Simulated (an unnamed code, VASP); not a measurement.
# Two plane-wave programs on Sb

The input INCAR:

```
SYSTEM = Sb
PREC = Accurate ; ENCUT = 600
EDIFF = 1E-6 ; ISMEAR = 0
SIGMA = 0.1 ; LREAL = .False.
LASPH = .True. ; NELM = 100
ALGO = Normal ; ISIF = 3
LWAVE = .False. ; LCHARG = .False.
GGA = PS ; IBRION = 2
NSW = 90 ; EDIFFG = -0.04
```

KPOINTS

```
regular mesh
0
Gamma
  3 3 3
  0 0 0
```

File POSCAR:

```
Sb
1.0
    4.0135081383      2.3172000041      6.8446454560
   -4.0135081383      2.3172000041      6.8446454560
    0.0000000000     -4.6344000080      6.8446454560
Sb
12
Direct
    0.0101900000      0.6536100000      0.0101900000
    0.0101900000      0.0101900000      0.6536100000
    0.6536100000      0.0101900000      0.0101900000
    0.9898100000      0.3463900000      0.9898100000
    0.3463900000      0.9898100000      0.9898100000
    0.9898100000      0.9898100000      0.3463900000
    0.2211800000      0.6306000000      0.2211800000
    0.2211800000      0.2211800000      0.6306000000
    0.6306000000      0.2211800000      0.2211800000
    0.7788200000      0.3694000000      0.7788200000
    0.3694000000      0.7788200000      0.7788200000
    0.7788200000      0.7788200000      0.3694000000
```

Input for the unnamed code:

```yaml
crystal:
  lattice:
    - [4.0135081383, 2.3172000041, 6.844645456]
    - [-4.0135081383, 2.3172000041, 6.844645456]
    - [0.0, -4.634400008, 6.844645456]
  atoms:
    - { symbol: Sb, position: [0.01019, 0.65361, 0.01019] }
    - { symbol: Sb, position: [0.01019, 0.01019, 0.65361] }
    - { symbol: Sb, position: [0.65361, 0.01019, 0.01019] }
    - { symbol: Sb, position: [0.98981, 0.34639, 0.98981] }
    - { symbol: Sb, position: [0.34639, 0.98981, 0.98981] }
    - { symbol: Sb, position: [0.98981, 0.98981, 0.34639] }
    - { symbol: Sb, position: [0.22118, 0.6306, 0.22118] }
    - { symbol: Sb, position: [0.22118, 0.22118, 0.6306] }
    - { symbol: Sb, position: [0.6306, 0.22118, 0.22118] }
    - { symbol: Sb, position: [0.77882, 0.3694, 0.77882] }
    - { symbol: Sb, position: [0.3694, 0.77882, 0.77882] }
    - { symbol: Sb, position: [0.77882, 0.77882, 0.3694] }
basis:
  ecutwfc: 420
kpoints:
  mp_grid: { grid: [3, 3, 3] }
hamiltonian:
  xc: pbesol
scf:
  occupations: { method: gaussian, width: 0.1 }
  lower_state_search: "off"
output:
  forces: true
  stress: true
  eigenvalues: true
relax:
  adjacent_minimum: "off"
  f_tol: 0.04
  max_steps: 70
  cell: { stress_tol: 0.4 }
```

Alike in both runs: task relaxation of cell and atoms; functional PBEsol; k mesh 3 × 3 × 3; occupations gaussian, width 0.1 eV; no spin polarisation.

```csv
,VASP,unnamed code
version,VASP 6.6.1,unnamed code
potentials or method,"VASP PAW PBE potentials, release 64 (Sb), cutoff 600 eV","scalar-relativistic, plane waves, PAW"
valence electrons in the cell,60,180
```

The unnamed code gave:

* gap on the k mesh at the Fermi level, each at its own relaxed structure (eV): none
* relaxed volume (Å³/atom): 32.65
* relaxed cell length with the largest relative difference (Å): 7.486

Problem. Which values does VASP return?

Solution. gap on the k mesh at the Fermi level, each at its own relaxed structure (eV): none; relaxed volume (Å³/atom): 37.51; relaxed cell length with the largest relative difference (Å): 9.153.

VASP's potentials were made for PBE, not for PBEsol. A gap of «none» marks a metal or a gap that the smearing closes. One of these differences is far larger than is usual between the two programs; its cause wasn't traced. VASP's potentials hold 60 valence electrons a cell and the unnamed code's 180, so a difference there can come from the potentials and not from the codes.

Neither program's run includes spin-orbit coupling. Noted on VASP's run: the volume moved by over 15 %.
